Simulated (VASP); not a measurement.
C, 8 atoms in the cell. The cell holds a slab with vacuum, 8 atoms: a = 4.914 Å, b = 4.914 Å, c = 29.585 Å, α = 90.00°, β = 90.00°, γ = 120.00°. 

| Item | Value |
| --- | --- |
| Program | VASP 6.6.1 |
| Task | single point |
| Functional | PBEsol |
| Dispersion | D4 |
| Potentials or basis | VASP PAW PBE potentials, release 64 (C) |
| Cutoff | 520 eV |
| k mesh | 9 × 9 × 1 |
| Occupations | gaussian, width 0.04 eV |
| Spin | no spin polarisation |
| Dipole correction | yes |
| Further INCAR settings | ALGO = Normal; EDIFF = 1e-06; NBANDS = 26; NELMDL = -8 |

Potentials or basis: VASP PAW PBE potentials, release 64 (C).

Launch:

```sh
$ cat potpaw_PBE.64/C/POTCAR > POTCAR
$ mpirun -np 1 vasp_std > vasp.out
```

Hardware: 1 thread of Intel Xeon 8481C, with other jobs on the host.

Problem. Estimate the wall time of this run.

Solution. Run time: 6 min on 1 thread of Intel Xeon 8481C, with other jobs on the host, peak memory 0.77 GiB. Counts: scf iterations 25, k points 12.
